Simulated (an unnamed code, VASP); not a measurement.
Te2Pt in VASP and in the unnamed code

The input POSCAR:

```
Te2Pt
1.0
    3.9734935795      0.0000000000      0.0000000000
   -1.9867467898      3.4411463816      0.0000000000
    0.0000000000      0.0000000000     23.1334678595
Te Pt
4 2
Direct
    0.6666666667      0.3333333333      0.1945233645
    0.3333333333      0.6666666667      0.3162834891
    0.3333333333      1.1666666667      0.4667148910
    0.6666666667      0.8333333333      0.5884750156
    0.0000000000      0.0000000000      0.2554034268
    1.0000000000      1.5000000000      0.5275949533
```

INCAR.step1

```
  PREC = Accurate
  ENCUT = 440
  ISMEAR = 0
  SIGMA = 0.05
  LREAL = F
  LASPH = T
  NELM = 120
  LDIPOL = T
  IDIPOL = 3
  DIPOL = 0.5 0.5 0.391
  NBANDS = 31
  ISYM = 0
  GGA = PE
  ALGO = Normal
  EDIFF = 1E-5
  LWAVE = T
  LCHARG = F
  GGA_COMPAT = F
  NELMDL = -8
```

The input INCAR.step2:

```
  PREC = Accurate
  ENCUT = 440
  EDIFF = 1E-6
  ISMEAR = 0
  SIGMA = 0.05
  LREAL = F
  LASPH = T
  NELM = 120
  ALGO = Normal
  ISIF = 2
  LWAVE = F
  LCHARG = F
  LDIPOL = T
  IDIPOL = 3
  DIPOL = 0.5 0.5 0.391
  METAGGA = R2SCAN
  LMIXTAU = T
  IVDW = 12
  VDW_S6 = 1.0
  VDW_S8 = 0.78981345
  VDW_A1 = 0.49484001
  VDW_A2 = 5.73083694
  NBANDS = 31
  ISYM = 0
  ISTART = 1
  GGA_COMPAT = F
```

The input KPOINTS:

```
Automatic mesh
0
Gamma
  9 9 1
```

Input for the unnamed code:

```yaml
crystal:
  lattice:
    - [3.9734935795, 0.0, 0.0]
    - [-1.9867467898, 3.4411463816, 0.0]
    - [0.0, 0.0, 23.1334678595]
  atoms:
    - { symbol: Te, position: [0.6666666667, 0.3333333333, 0.1945233645] }
    - { symbol: Pt, position: [0.0, 0.0, 0.2554034268] }
    - { symbol: Te, position: [0.3333333333, 0.6666666667, 0.3162834891] }
    - { symbol: Te, position: [0.3333333333, 1.1666666667, 0.466714891] }
    - { symbol: Pt, position: [1.0, 1.5, 0.5275949533] }
    - { symbol: Te, position: [0.6666666667, 0.8333333333, 0.5884750156] }
  symmetry: { detect: false }
basis:
  xc_grid: 2
kpoints:
  mp_grid: { grid: [9, 9, 1] }
hamiltonian:
  xc: r2scan
  pseudopotentials: { kind: paw, paw: { folder: soft_1 } }
  dispersion: d3bj
scf:
  occupations: { method: gaussian, width: 0.05 }
output:
  forces: true
  eigenvalues: true
efield:
  axis: 3
  dipole_correction: true
  ramp_width: 0.04
```

Alike in both runs: task single point; functional r2SCAN; dispersion D3(BJ); k mesh 9 × 9 × 1; occupations gaussian, width 0.05 eV; no spin polarisation.

|  | VASP | unnamed code |
| --- | --- | --- |
| version | VASP 6.6.1 | unnamed code |
| potentials or method | VASP PAW PBE potentials, release 64 (Te, Pt) | scalar-relativistic, plane waves, PAW |
| plane-wave cutoff (eV) | 440 | 420 |
| valence electrons in the cell | 44 | 100 |

The unnamed code gave:

```
gap on the k mesh at the Fermi level (eV) : 0.39
rms of the force components (eV/Å)        : 0.046
```

**Question.** What did VASP give for the same quantities?

**Answer.** gap on the k mesh at the Fermi level (eV): 0.40; rms of the force components (eV/Å): 0.046.

VASP's potentials were made for PBE, not for r2SCAN. VASP's potentials hold 44 valence electrons a cell and the unnamed code's 100, so a difference there can come from the potentials and not from the codes. The unnamed code's warnings: dispersion damping borrowed.

Neither program's run includes spin-orbit coupling.

How long it took:

|  | VASP | unnamed code |
| --- | --- | --- |
| wall time | not given | 201 s |
| run on | 1 core | 2 threads |
| processor | Intel Xeon 6975P-C (Granite Rapids) | Arm Neoverse N1 |
| launch command | `mpirun -np 1 vasp_std > vasp.out` | `dft run input.yaml --threads 2 --pin off --max-ram 6144MiB --backend cpu --events-out ev --progress --plain --runs-dir out` |

Each run was timed once on a shared host, so it is rough. A time includes anything else that the run computed. The unnamed code was a development build. These times show the scale of the cost.
